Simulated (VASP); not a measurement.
Input of a VASP 6.6.1 run:

The input INCAR:

```
SYSTEM = MnO2
PREC = Accurate
ENCUT = 520
EDIFF = 1E-7
ISMEAR = 0
SIGMA = 0.02
LREAL = .False.
LASPH = .True.
NELM = 150
ALGO = Normal
ISIF = 2
LWAVE = .False.
LCHARG = .False.
ISPIN = 2
MAGMOM = 4 -4 0 0 0 0
LORBIT = 11
LMAXMIX = 4
LDAU = .True.
LDAUTYPE = 2
LDAUL = 2 -1
LDAUU = 3.9 0
LDAUJ = 0 0
LDAUPRINT = 1
GGA = PE
NBANDS = 38
```

Contents of KPOINTS:

```
Automatic mesh
0
Gamma
  12 12 6
  0 0 0
```

Contents of POSCAR:

```
MnO2
1.0
    1.4284348394     -0.8247072391      9.1678630536
   -1.4284348394     -0.8247072391      9.1678630536
    0.0000000000     -3.2988289562      9.1678630536
Mn O
2 4
Direct
    0.0000000000      0.0000000000      0.0000000000
    0.0000000000      0.0000000000      0.5000000000
    0.2643644900      0.2643644900      0.8678177550
    0.7356355100      0.7356355100      0.6321822450
    0.2643644900      0.2643644900      0.3678177550
    0.7356355100      0.7356355100      0.1321822450
```

Potentials or basis: VASP PAW PBE potentials, release 64 (Mn_pv, O).

Launch:

```sh
$ cat potpaw_PBE.64/Mn_pv/POTCAR potpaw_PBE.64/O/POTCAR > POTCAR
$ mpirun -np 1 vasp_std > vasp.out
```

Task: Predict the pressure.

Result: 11.0 GPa.

Task: Predict the largest force.

Result: 0.564 eV/Å.

Task: Predict the band gap on the k mesh.

Result: 2.26 eV.

Forces on the atoms (eV/Å):
```
Mn   0.000  0.000  0.000
Mn   0.000  0.000  0.000
O    0.000  0.000 -0.564
O    0.000  0.000  0.564
O    0.000  0.000 -0.564
O    0.000  0.000  0.564
```

Caveat: the stress differs along the axes, from 8 to 13 GPa. The state reached can hang on the start; a lower one may exist.

Timing: the PBE+U single point behind this (6 atoms in its input) needed 1.8 h (wall time) on one MPI rank of Intel Xeon Platinum 8488C (Sapphire Rapids). The host was shared with other jobs.
